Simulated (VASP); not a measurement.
# Pt (Fm-3m) in VASP: notebook, part 2 of 2

VASP 6.6.1.

### Step 3. Relaxation of volume and atoms at fixed shape, PBEsol

This run uses another cell than the first one, of 15.08 Å³/atom, 1.003 times its volume.

Input file INCAR:

```
SYSTEM = Pt
PREC = Accurate ; ENCUT = 500
EDIFF = 1E-7 ; ISMEAR = -1
SIGMA = 0.1 ; LREAL = .FALSE.
LASPH = .TRUE. ; NELM = 120
ALGO = Normal ; ISIF = 8
LWAVE = .FALSE. ; LCHARG = .FALSE.
GGA = PS ; IBRION = 2
NSW = 80 ; EDIFFG = -0.01
GGA_COMPAT = .FALSE. ; NELMIN = 4
```

Input file KPOINTS:

```
regular mesh
0
G
  9 9 9
  0 0 0
```

Input file POSCAR:

```
Pt
1.0
    2.7731310000      0.0000000000      0.0000000000
    1.3865655000      2.4016018940      0.0000000000
    1.3865655000      0.8005339647      2.2642519800
Pt
1
Direct
    0.0000000000      0.0000000000      0.0000000000
```

Potentials or basis: VASP PAW PBE potentials, release 64 (Pt).

Run with:

```sh
$ cat potpaw_PBE.64/Pt/POTCAR > POTCAR
$ mpirun -np 1 vasp_std > vasp.out
```

OUTCAR:

```text
SYSTEM = Pt
   PREC = Accurate
   ENCUT = 500
   EDIFF = 1E-7
   ISMEAR = -1
   LREAL = .FALSE.
   LASPH = .TRUE.
   NELM = 120
   ISIF = 8
   GGA = PS
   IBRION = 2
   NSW = 80
   EDIFFG = -0.01
   NELMIN = 4

 ion  position               nearest neighbor table
   1  0.000  0.000  0.000-

  LATTYP: Found a face centered cubic cell.
 ALAT       =     3.9217994704

  Lattice vectors:

 A1 = (   2.7731310000,   0.0000000000,   0.0000000000)
 A2 = (   1.3865655000,   2.4016018940,   0.0000000000)
 A3 = (   1.3865655000,   0.8005339647,   2.2642519800)

Analysis of symmetry for initial positions (statically):
=====================================================================
 Subroutine PRICEL returns:
 Original cell was already a primitive cell.

 Routine SETGRP: Setting up the symmetry group for a
 face centered cubic supercell.

 Subroutine GETGRP returns: Found 48 space group operations
 (whereof 48 operations were pure point group operations)
 out of a pool of 48 trial point group operations.

The static configuration has the point symmetry O_h .

Analysis of symmetry for dynamics (positions and initial velocities):
=====================================================================
 Subroutine PRICEL returns:
 Original cell was already a primitive cell.

 Routine SETGRP: Setting up the symmetry group for a
 face centered cubic supercell.

 Subroutine GETGRP returns: Found 48 space group operations
 (whereof 48 operations were pure point group operations)
 out of a pool of 48 trial point group operations.

The dynamic configuration has the point symmetry O_h .

 Subroutine INISYM returns: Found 48 space group operations
 (whereof 48 operations are pure point group operations),
[... 118 lines left out ...]
   LORBIT       =      0    0 simple, 1 ext, 2 COOP (PROOUT), +10 PAW based schemes
   GGA     = PS    functional components
   LHFCALC =     F    Hartree Fock is set to
   AEXX    =    0.0000 exact exchange contribution
   IVDW    =     0    specifies the selected vdW correction
   LEPSILON=     F    determine dielectric tensor
   LRPA    =     F    only Hartree local field effects (RPA)
 conjugate gradient relaxation of ions
 non-spin polarized calculation
  energy-cutoff  :      500.00
  volume of cell :       15.08
 maximum number of plane-waves:       390
   NGX = 11   NGY = 11   NGZ = 11

--------------------------------------- Ionic step        1  -------------------------------------------

 number of electron      10.0000001 magnetization

 Free energy of the ion-electron system (eV)
  ---------------------------------------------------
  ext. energy  EPLUGINS =         0.00000000
  ---------------------------------------------------
  free energy    TOTEN  =        -7.01688478 eV

  energy without entropy =       -6.96947720  energy(sigma->0) =       -6.99318099

------------------------ aborting loop because EDIFF is reached ----------------------------------------

  FORCE on cell =-STRESS in cart. coord.  units (eV):
  Direction    XX          YY          ZZ          XY          YZ          ZX
  --------------------------------------------------------------------------------------
  -------------------------------------------------------------------------------------
  Total       -0.1114436     -0.1114436     -0.1114436      0.0000000     -0.0000000      0.0000000
  in kB      -11.8404844    -11.8404844    -11.8404844      0.0000000     -0.0000000      0.0000000
  external PRESSURE =     -11.8404844 kB  Pullay stress =       0.0000000 kB
[... 57 lines left out ...]
--------------------------------------- Ionic step        3  -------------------------------------------

 number of electron      10.0000001 magnetization

 Free energy of the ion-electron system (eV)
  ---------------------------------------------------
  ext. energy  EPLUGINS =         0.00000000
  ---------------------------------------------------
  free energy    TOTEN  =        -7.01711867 eV

  energy without entropy =       -6.97003817  energy(sigma->0) =       -6.99357842

 E-fermi :  11.2175     XC(G=0): -13.6518

 val. band max:       11.2125144735   @ k =   0.4444   0.1111  -0.0000
 cond. band min:      11.2678612132   @ k =  -0.4444   0.3333  -0.0000
 fundamental gap:      0.0553467397
 Fermi energy:        11.2175477614

 k-point     1 :       0.0000    0.0000    0.0000
  band No.  band energies     occupation
      1       0.8336      2.00000
      2       7.3525      2.00000
      3       7.3525      2.00000
      4       7.3525      2.00000
      5       9.5487      2.00000
      6       9.5487      2.00000
      7      25.7880      0.00000
      8      30.7718      0.00000
      9      30.7718      0.00000
[... 265 lines left out ...]
 k-point    24 :       0.4444    0.4444    0.0000
  band No.  band energies     occupation
      1       4.0893      2.00000
      2       4.5587      2.00000
      3      11.1502      1.32446
      4      11.4608      0.16152
      5      11.4608      0.16152
      6      12.0663      0.00041
      7      21.1264      0.00000
      8      22.9283      0.00000
      9      22.9283      0.00000

 [... further k-points ...]
[... 5 lines left out ...]
  --------------------------------------------------------------------------------------
  -------------------------------------------------------------------------------------
  Total        0.0003952      0.0003952      0.0003952      0.0000000      0.0000000      0.0000000
  in kB        0.0421642      0.0421642      0.0421642      0.0000000      0.0000000      0.0000000
  external PRESSURE =       0.0421642 kB  Pullay stress =       0.0000000 kB
[... 16 lines left out ...]
  FREE ENERGIE OF THE ION-ELECTRON SYSTEM (eV)
  ---------------------------------------------------
  free  energy   TOTEN  =        -7.0171186720 eV

  energy  without entropy=       -6.9700381692  energy(sigma->0) =       -6.99357842

 reached required accuracy - stopping structural energy minimisation
```

OSZICAR:

```text
N       E                     dE             d eps       ncg     rms          rms(c)
DAV:   1     0.369199201328E+02    0.36920E+02   -0.53248E+03   646   0.100E+03
DAV:   2    -0.692580380320E+01   -0.43846E+02   -0.42367E+02   667   0.187E+02
DAV:   3    -0.745905894429E+01   -0.53326E+00   -0.51905E+00   733   0.204E+01
[... 22 lines left out ...]
DAV:   3    -0.701709067874E+01    0.73423E-03   -0.36315E-03   659   0.506E-01    0.164E-01
DAV:   4    -0.701711729048E+01   -0.26612E-04   -0.11328E-04   712   0.824E-02    0.106E-02
DAV:   5    -0.701711852190E+01   -0.12314E-05   -0.17562E-06   745   0.101E-02    0.256E-03
DAV:   6    -0.701711867644E+01   -0.15454E-06   -0.86311E-08   623   0.211E-03    0.195E-04
DAV:   7    -0.701711867200E+01    0.44391E-08   -0.10053E-09   318   0.309E-04
   3 F= -.70171187E+01 E0= -.69935784E+01  d E =-.233893E-03
```

Run time: 8.5 s. Hardware: 1 thread of AMD EPYC 7R13 (Zen 3), shared host; peak memory 0.1 GiB.

What came out:

```yaml
Free_energy: -7.0171 eV
Relaxed_volume: 15.02 Å³/atom
Relaxed_cell: a = 2.769 Å, b = 2.769 Å, c = 2.769 Å, α = 60.00°, β = 60.00°, γ = 60.00°
Space_group_after_relaxing_to_0.05_Å: Fm-3m (No. 225)
Energy_gained_by_relaxing: 0.2 meV/atom
Ionic_steps: 3
Pressure_after_relaxing: 0.0 GPa
Band_gap_on_the_k_mesh: zero (band 5 reaches 11.54 eV, above the bottom of band 6 at 9.46 eV)
```

The path:
```
step  energy change (eV)  largest force (eV/Å)  pressure (GPa)  volume (Å³)
   1              0.0000                0.0000           -1.18        15.08
   2              0.0017                0.0000            3.59        14.84
   3             -0.0002                0.0000            0.00        15.02
```

Final structure:
```
CELL_PARAMETERS angstrom
2.76929 0.00000 0.00000
1.38465 2.39828 0.00000
1.38465 0.79943 2.26112
ATOMIC_POSITIONS crystal
Pt 0.00000 0.00000 0.00000
```

Caveat: the PAW data sets were made with another functional, which shifts forces and pressure a little; spin-orbit coupling is left out, which moves the levels of the heavy elements.
